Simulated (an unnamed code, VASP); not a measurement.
# One calculation of MgO, two programs

Contents of POSCAR:

```
MgO
1.0
    2.8633843635      0.0000000000      0.0000000000
   -1.4316921818      2.4797635996      0.0000000000
    0.0000000000      0.0000000000      4.9881520406
Mg O
2 2
Direct
    0.0000000000      0.0000000000      0.0000000000
    0.0000000000      0.0000000000      0.5000000000
    0.3333333333      0.6666666667      0.2500000000
    0.6666666667      0.3333333333      0.7500000000
```

INCAR.step1

```
  PREC = Accurate
  ENCUT = 920
  ISMEAR = 0
  SIGMA = 0.01
  LREAL = F
  LASPH = T
  NELM = 120
  NBANDS = 24
  GGA = PE
  ALGO = Normal
  EDIFF = 1E-5
  LWAVE = T
  LCHARG = F
  GGA_COMPAT = F
```

Contents of INCAR.step2:

```
  PREC = Accurate
  ENCUT = 920
  EDIFF = 1E-6
  ISMEAR = 0
  SIGMA = 0.01
  LREAL = F
  LASPH = T
  NELM = 120
  ALGO = Normal
  ISIF = 2
  LWAVE = F
  LCHARG = T
  METAGGA = R2SCAN
  LMIXTAU = T
  LELF = T
  LVHAR = T
  NBANDS = 24
  ISTART = 1
  GGA_COMPAT = F
```

The input KPOINTS:

```
regular mesh
0
Gamma
  9 9 4
```

Input for the unnamed code:

```yaml
crystal:
  lattice:
    - [2.8633843635, 0.0, 0.0]
    - [-1.4316921818, 2.4797635996, 0.0]
    - [0.0, 0.0, 4.9881520406]
  atoms:
    - { symbol: Mg, position: [0.0, 0.0, 0.0] }
    - { symbol: Mg, position: [0.0, 0.0, 0.5] }
    - { symbol: O, position: [0.3333333333, 0.6666666667, 0.25] }
    - { symbol: O, position: [0.6666666667, 0.3333333333, 0.75] }
kpoints:
  mp_grid: { grid: [9, 9, 4] }
hamiltonian:
  xc: r2scan
scf:
  occupations: { method: fixed }
  n_extra_bands: 5
output:
  forces: true
  stress: true
  eigenvalues: true
```

Alike in both runs: task single point; functional r2SCAN; k mesh 9 × 9 × 4; no spin polarisation.

|  | VASP | unnamed code |
| --- | --- | --- |
| version | VASP 6.6.1 | unnamed code |
| potentials or method | VASP PAW PBE potentials, release 64 (Mg_sv, O) | plane waves, PAW |
| plane-wave cutoff (eV) | 920 | 500 |
| occupations | gaussian, width 0.01 eV | fixed |
| valence electrons in the cell | 32 | 32 |

The unnamed code gave:

| Quantity | Value |
| --- | --- |
| gap on the k mesh at the Fermi level (eV) | 5.97 |
| pressure (GPa) | 11.4 |
| traceless stress, the component that is largest in VASP (GPa) | 0.67 |

Question: What did VASP give for the same quantities?

Answer: gap on the k mesh at the Fermi level (eV): 5.98; pressure (GPa): 12.0; traceless stress, the component that is largest in VASP (GPa): 0.85.

VASP's potentials were made for PBE, not for r2SCAN.

How long it took:

|  | unnamed code | VASP |
| --- | --- | --- |
| wall time | 1.4 s | not given |
| run on | 2 threads | 1 core |
| processor | Intel Xeon Platinum 8488C (Sapphire Rapids) | Intel Xeon Platinum 8259CL (Skylake/Cascade Lake) |
| launch command | `dft run input.yaml --threads 2 --pin off --max-ram 2764MiB --backend cpu --events-out ev --progress --plain --runs-dir out` | `mpirun -np 1 vasp_std > vasp.out` |

Each time is that of a single run on a host shared with other jobs, which can slow it. A run may also have computed things that aren't shown. The unnamed code was a development build. These times show the scale of the cost.
